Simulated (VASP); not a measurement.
# SiO2 (P1) in VASP: notebook, part 2 of 2

VASP 6.6.1. Earlier steps stand in the parts before.

**4. Single point, PBE (dynamics (nvt langevin) at 1200 K, volume x 1.04, from the last frame before)**

INCAR

```
SYSTEM = SiO2
PREC = Accurate
ENCUT = 520
EDIFF = 1E-6
ISMEAR = -1
SIGMA = 0.1034
LREAL = Auto
LASPH = .TRUE.
NELM = 100
ALGO = Normal
ISIF = 2
LWAVE = .FALSE.
LCHARG = .FALSE.
GGA = PE
NBANDS = 63
```

KPOINTS

```
Automatic mesh
0
Gamma
  2 2 2
  0.5 0.5 0.5
```

POSCAR

```
SiO2
1.0
    0.0000000000      3.6068474776     -3.6068474776
    7.2136949552      0.0000000000      0.0000000000
   -3.6068474776     -7.2136949552     -3.6068474776
Si O
6 12
Direct
    0.0192557814      0.5291751810      0.0153395267
    0.3090782205      0.8904605809      0.6866131755
    0.6522394828      0.2335663869      0.3506096874
    0.7910146883      0.6201829568      0.6791051415
    0.1423208688      0.9514907930      0.3369098197
    0.5063659270      0.2823025296      0.0249257375
    0.8873848108      0.6260671350      0.8623373604
    0.2541964062      0.9814277395      0.5530165458
    0.6139206090      0.3480471541      0.2263541791
    0.0886705085      0.7320509160      0.1687287871
    0.4630344579      0.0548853723      0.8771411469
    0.6748632100      0.3829595444      0.5308902983
    0.7744303996      0.4011529022      0.0188307565
    0.0271543688      0.7503088732      0.6586597709
    0.3367772940      0.0769702171      0.2854699771
    0.2995567940      0.4366142945     -0.0060204006
    0.5236174651      0.7281348462      0.6345199460
    0.8376043120      0.0560142898      0.3077654397
```

Potentials or basis: VASP PAW PBE potentials, release 64 (Si, O).

Launch:

```
cat potpaw_PBE.64/Si/POTCAR potpaw_PBE.64/O/POTCAR > POTCAR
mpirun -np 1 vasp_std > vasp.out
```

OUTCAR:

```text
SYSTEM = SiO2
   PREC = Accurate
   ENCUT = 520
   EDIFF = 1E-6
   ISMEAR = -1
   LREAL = Auto
   LASPH = .TRUE.
   NELM = 100
   ISIF = 2
   GGA = PE

 ion  position               nearest neighbor table
   1  0.019  0.529  0.015-  10 1.49  13 1.57  16 1.61   7 1.74   6 3.06   5 3.11
   2  0.309  0.890  0.687-   8 1.53  11 1.57  17 1.62  14 1.66   6 3.05   4 3.14
   3  0.652  0.234  0.351-  12 1.48  18 1.58   9 1.59  15 1.77   6 2.92   4 2.98
   4  0.791  0.620  0.679-   7 1.53  17 1.60  14 1.62  12 1.65   3 2.98   2 3.14
   5  0.142  0.951  0.337-  15 1.61  10 1.62  18 1.73   8 1.75   1 3.11
   6  0.506  0.282  0.025-   9 1.56  16 1.58  11 1.59  13 1.64   3 2.92   2 3.05   1 3.06
   7  0.887  0.626  0.862-   4 1.53   1 1.74
   8  0.254  0.981  0.553-   2 1.53   5 1.75
   9  0.614  0.348  0.226-   6 1.56   3 1.59
  10  0.089  0.732  0.169-   1 1.49   5 1.62
  11  0.463  0.055  0.877-   2 1.57   6 1.59
  12  0.675  0.383  0.531-   3 1.48   4 1.65
  13  0.774  0.401  0.019-   1 1.57   6 1.64
  14  0.027  0.750  0.659-   4 1.62   2 1.66
  15  0.337  0.077  0.285-   5 1.61   3 1.77
  16  0.300  0.437  0.994-   6 1.58   1 1.61
  17  0.524  0.728  0.635-   4 1.60   2 1.62
  18  0.838  0.056  0.308-   3 1.58   5 1.73

  LATTYP: Found a body centered orthorhombic cell.
 ALAT       =     5.1008526202
 B/A-ratio  =     1.4142135624
 C/A-ratio  =     3.0000000000

  Lattice vectors:

 A1 = (   3.6068474776,   7.2136949552,   3.6068474776)
 A2 = (  -3.6068474776,   3.6068474776,   7.2136949552)
 A3 = (   3.6068474776,  -7.2136949552,  -3.6068474776)

Analysis of symmetry for initial positions (statically):
=====================================================================
 Subroutine PRICEL returns:
 Original cell was already a primitive cell.

 Routine SETGRP: Setting up the symmetry group for a
 body centered orthorhombic supercell.

 Subroutine GETGRP returns: Found  1 space group operations
 (whereof  1 operations were pure point group operations)
[... 150 lines left out ...]
     AMIX     =   0.40;   BMIX     =  1.00
     AMIX_MAG =   1.60;   BMIX_MAG =  1.00
  volume/ion in A,a.u.               =      15.64       105.55
  Fermi-wavevector in a.u.,A,eV,Ry     =   1.143722  2.161321 17.797773  1.308099
  Thomas-Fermi vector in A             =   2.280416
   LORBIT       =      0    0 simple, 1 ext, 2 COOP (PROOUT), +10 PAW based schemes
   GGA     = PE    functional components
[... 5 lines left out ...]
 non-spin polarized calculation
  energy-cutoff  :      520.00
  volume of cell :      281.54
 maximum number of plane-waves:      7587
 NGX is ok and might be reduce to    40
   NGX = 19   NGY = 27   NGZ = 33

 number of electron      95.9999990 magnetization

 Free energy of the ion-electron system (eV)
  ---------------------------------------------------
  ext. energy  EPLUGINS =         0.00000000
  ---------------------------------------------------
  free energy    TOTEN  =      -138.49276296 eV

  energy without entropy =     -138.49276296  energy(sigma->0) =     -138.49276296

 E-fermi :   2.4244     XC(G=0):  -7.9072

 val. band max:       -0.1239360344   @ k =   0.2500   0.2500   0.2500
 cond. band min:       5.3617497444   @ k =  -0.2500  -0.2500   0.2500
 fundamental gap:      5.4856857788
 Fermi energy:         2.4243566966

 k-point     1 :       0.2500    0.2500    0.2500
  band No.  band energies     occupation
      1     -20.0142      2.00000
      2     -19.6566      2.00000
      3     -19.4680      2.00000
      4     -18.8673      2.00000
      5     -18.6197      2.00000
      6     -18.5564      2.00000
[... 493 lines left out ...]
     59       9.1924      0.00000
     60       9.5927      0.00000
 [bands above 60 left out]

------------------------ aborting loop because EDIFF is reached ----------------------------------------

  FORCE on cell =-STRESS in cart. coord.  units (eV):
  Direction    XX          YY          ZZ          XY          YZ          ZX
  --------------------------------------------------------------------------------------
  -------------------------------------------------------------------------------------
  Total       12.0515500     18.6825841     12.1158728     -5.0851049     10.0855093     -0.4016421
  in kB       68.5833830    106.3195047     68.9494335    -28.9384931     57.3949698     -2.2856791
  external PRESSURE =      81.2841071 kB  Pullay stress =       0.0000000 kB

 VOLUME and BASIS-vectors are now :
 -----------------------------------------------------------------------------
  energy-cutoff  :      520.00
  volume of cell :      281.54
      direct lattice vectors                 reciprocal lattice vectors
     0.000000000  3.606847478 -3.606847478     0.000000000  0.092416809 -0.184833617
     7.213694955  0.000000000  0.000000000     0.138625213 -0.046208404 -0.046208404
    -3.606847478 -7.213694955 -3.606847478     0.000000000 -0.092416809 -0.092416809

 POSITION                                       TOTAL-FORCE (eV/Angst)
 -----------------------------------------------------------------------------------
      3.76198     -0.04120     -0.12478         0.102298      3.205010      4.423748
      3.94700     -3.83822     -3.59131        -4.966908      0.193836      0.893050
      0.42028     -0.17666     -3.61712        -4.238987      1.697873      5.317157
      2.02438     -2.04579     -5.30250         1.409837      1.147281      1.432755
      5.64858     -1.91704     -1.72851         1.948256     -0.992589      0.363525
      1.94654      1.64658     -1.91629         2.454478      2.676686     -1.184043
[... 10 lines left out ...]
      2.96393     -2.68863     -4.17722         0.174493     -0.667486      0.339006
     -0.70599      0.80099     -4.13117        -1.962702      1.659432     -2.536960
 -----------------------------------------------------------------------------------
    total drift:                               -0.012801     -0.005490      0.000870

  FREE ENERGIE OF THE ION-ELECTRON SYSTEM (eV)
  ---------------------------------------------------
  free  energy   TOTEN  =      -138.4927629565 eV

  energy  without entropy=     -138.4927629563  energy(sigma->0) =     -138.49276296
```

OSZICAR:

```text
N       E                     dE             d eps       ncg     rms          rms(c)
DAV:   1     0.682132215258E+03    0.68213E+03   -0.48918E+04  1008   0.138E+03
DAV:   2    -0.994718712867E+02   -0.78160E+03   -0.75692E+03  1301   0.327E+02
DAV:   3    -0.159162916016E+03   -0.59691E+02   -0.59397E+02  1200   0.984E+01
DAV:   4    -0.160079583761E+03   -0.91667E+00   -0.91430E+00  1248   0.132E+01
DAV:   5    -0.160098818599E+03   -0.19235E-01   -0.19224E-01  1185   0.184E+00    0.377E+01
DAV:   6    -0.138730630039E+03    0.21368E+02   -0.82375E+01  1170   0.352E+01    0.178E+01
DAV:   7    -0.138565287452E+03    0.16534E+00   -0.25681E+00  1272   0.617E+00    0.650E+00
DAV:   8    -0.138485973967E+03    0.79313E-01   -0.18326E-01  1192   0.214E+00    0.271E+00
DAV:   9    -0.138486230165E+03   -0.25620E-03   -0.85141E-02  1208   0.147E+00    0.416E-01
DAV:  10    -0.138490599630E+03   -0.43695E-02   -0.76012E-03  1120   0.450E-01    0.263E-01
DAV:  11    -0.138492442232E+03   -0.18426E-02   -0.17654E-03  1120   0.224E-01    0.947E-02
DAV:  12    -0.138492714909E+03   -0.27268E-03   -0.23362E-04  1192   0.969E-02    0.303E-02
DAV:  13    -0.138492760564E+03   -0.45654E-04   -0.13341E-04  1120   0.624E-02    0.232E-02
DAV:  14    -0.138492762453E+03   -0.18892E-05   -0.15841E-05  1288   0.302E-02    0.102E-02
DAV:  15    -0.138492762956E+03   -0.50350E-06   -0.47579E-06  1080   0.105E-02
   1 F= -.13849276E+03 E0= -.13849276E+03  d E =-.112354E-09
```

It took 2.6 min on 1 thread of Intel Xeon 6975P-C (Granite Rapids), shared host; peak memory 0.38 GiB.

What came out:

```yaml
Free_energy: -138.4928 eV
Pressure: 8.1 GPa
Largest_force: 7.494 eV/Å
Band_gap_on_the_k_mesh: 5.49 eV, indirect (least direct gap 5.50 eV)
```

Forces on the atoms (eV/Å):
```
Si   0.102  3.205  4.424
Si  -4.967  0.194  0.893
Si  -4.239  1.698  5.317
Si   1.410  1.147  1.433
Si   1.948 -0.993  0.364
Si   2.454  2.677 -1.184
O   -2.963 -1.734 -2.380
O    3.985  3.530  3.930
O   -1.004 -1.467 -0.612
O    2.755 -5.218 -4.620
O    0.055 -1.992 -0.895
O    1.705 -3.851 -4.206
O   -1.241  1.383  0.164
O    0.629  0.821 -0.823
O    1.235  0.154 -1.816
O   -0.078 -0.546  2.210
O    0.174 -0.667  0.339
O   -1.963  1.659 -2.537
```

Caveat: the k points lie up to 0.65 Å⁻¹ apart; forces of over 1 eV/Å act on the atoms, so gaps and moduli don't describe the material at rest. A k mesh can miss the band edges.
